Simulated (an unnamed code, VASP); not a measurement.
# Two plane-wave programs on TlAs2

File INCAR:

```
PREC     = Accurate       # precision mode
ENCUT    = 600            # plane-wave cutoff, eV
EDIFF    = 1E-6           # SCF threshold, eV
ISMEAR   = 0              # smearing method
SIGMA    = 0.1            # smearing width, eV
LREAL    = F              # projectors in reciprocal space
LASPH    = T              # aspherical terms in the spheres
NELM     = 100            # most SCF steps
ALGO     = Normal         # electronic algorithm
ISIF     = 3              # what is computed and relaxed
LWAVE    = F              # write WAVECAR
LCHARG   = F              # write CHGCAR
GGA      = PE             # functional
IBRION   = 2              # ionic algorithm
NSW      = 90             # ionic steps
EDIFFG   = -0.04          # ionic threshold
```

File KPOINTS:

```
regular mesh
0
Gamma
  4 4 4
```

Contents of POSCAR:

```
TlAs2
1.0
    4.4091377433      0.0000000000      0.0000000000
    0.0000000000      4.4091377433      0.0000000000
    0.0000000000      0.0000000000      6.7274694375
Tl As
2 4
Direct
    0.0000000000      0.5000000000      0.7000000000
    0.5000000000      0.0000000000      0.3000000000
    0.0000000000      0.0000000000      0.0000000000
    0.5000000000      0.5000000000      0.0000000000
    0.0000000000      0.5000000000      0.2700000000
    0.5000000000      0.0000000000      0.7300000000
```

Input for the unnamed code:

```yaml
crystal:
  lattice:
    - [4.4091377433, 0.0, 0.0]
    - [0.0, 4.4091377433, 0.0]
    - [0.0, 0.0, 6.7274694375]
  atoms:
    - { symbol: Tl, position: [0.0, 0.5, 0.7] }
    - { symbol: Tl, position: [0.5, 0.0, 0.3] }
    - { symbol: As, position: [0.0, 0.0, 0.0] }
    - { symbol: As, position: [0.5, 0.5, 0.0] }
    - { symbol: As, position: [0.0, 0.5, 0.27] }
    - { symbol: As, position: [0.5, 0.0, 0.73] }
basis:
  ecutwfc: 420
kpoints:
  mp_grid: { grid: [4, 4, 4] }
hamiltonian:
  xc: pbe
scf:
  occupations: { method: gaussian, width: 0.1 }
  lower_state_search: "off"
output:
  forces: true
  stress: true
  eigenvalues: true
relax:
  adjacent_minimum: "off"
  f_tol: 0.04
  max_steps: 70
  cell: { stress_tol: 0.4 }
```

Alike in both runs: task relaxation of cell and atoms; functional PBE; k mesh 4 × 4 × 4; occupations gaussian, width 0.1 eV; no spin polarisation.

|  | VASP | unnamed code |
| --- | --- | --- |
| version | VASP 6.6.1 | unnamed code |
| potentials or method | VASP PAW PBE potentials, release 64 (Tl_d, As), cutoff 600 eV | scalar-relativistic, plane waves, PAW |
| valence electrons in the cell | 46 | 86 |

The unnamed code gave:

| Item | Value |
| --- | --- |
| gap on the k mesh at the Fermi level, each at its own relaxed structure (eV) | none |
| relaxed volume (Å³/atom) | 28.14 |
| relaxed length of the cell vector where the two differ most in proportion (Å) | 4.893 |

Task: What did VASP give for the same quantities?

Result: gap on the k mesh at the Fermi level, each at its own relaxed structure (eV): none; relaxed volume (Å³/atom): 28.25; relaxed length of the cell vector where the two differ most in proportion (Å): 4.902.

A gap of «none» marks a metal or a gap that the smearing closes. VASP's potentials hold 46 valence electrons a cell and the unnamed code's 86, so a difference there can come from the potentials and not from the codes.

Neither program's run includes spin-orbit coupling. Noted on VASP's run: the volume moved by over 15 %.

How long it took:

- unnamed code: 26 s of wall time on 1 thread of an AMD EPYC 9R45 (Zen 5), started by `dft run input.yaml --threads 1 --pin off --max-ram 2560MiB --backend cpu --events-out ev --progress --plain --runs-dir out`.

Each time is that of a single run on a shared host, so it is rough. The unnamed code's time covers its whole relaxation, of 8 steps. The unnamed code was a development build.
